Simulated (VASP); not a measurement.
Here is a VASP 6.6.1 calculation.

File INCAR:

```
SYSTEM = InBAs2
ALGO = Normal
EDIFF = 1E-6
ENCUT = 500
GGA = PE
GGA_COMPAT = .False.
ISIF = 2
ISMEAR = -1
ISYM = 0
LASPH = .True.
LCHARG = .True.
LELF = .True.
LREAL = .False.
LVHAR = .True.
LWAVE = .False.
NBANDS = 21
NELM = 120
PREC = Accurate
SIGMA = 0.02
```

The input KPOINTS:

```
k-points
0
Gamma
  6 6 6
  0 0 0
```

POSCAR

```
InBAs2
1.0
    1.9197490163      1.1083676113      6.5148405765
   -1.9197490163      1.1083676113      6.5148405765
    0.0000000000     -2.2167352227      6.5148405765
B In As
1 1 2
Direct
    0.9973607709     -0.0026392291     -0.0026392291
    0.4969941670      0.4969941670      0.4969941670
    0.3630219061      0.3630219061      0.3630219061
    0.8926231560      0.8926231560      0.8926231560
```

Potentials or basis: VASP PAW PBE potentials, release 64 (B, In_d, As).

Launch:

```console
$ cat potpaw_PBE.64/B/POTCAR potpaw_PBE.64/In_d/POTCAR potpaw_PBE.64/As/POTCAR > POTCAR
$ mpirun -np 1 vasp_std > vasp.out
```

Question: What does it give for the largest force?

Answer: 0.239 eV/Å.

Question: Estimate the pressure.

Answer: 2.2 GPa.

Stress tensor (GPa, compression positive):
```
2.03 0.00 0.00
0.00 2.03 0.00
0.00 0.00 2.59
```

Run time: the PBE single point behind this (4 atoms in its input) took 6 min (wall time) on one MPI rank of Intel Xeon (Emerald Rapids). The host was shared with other jobs.
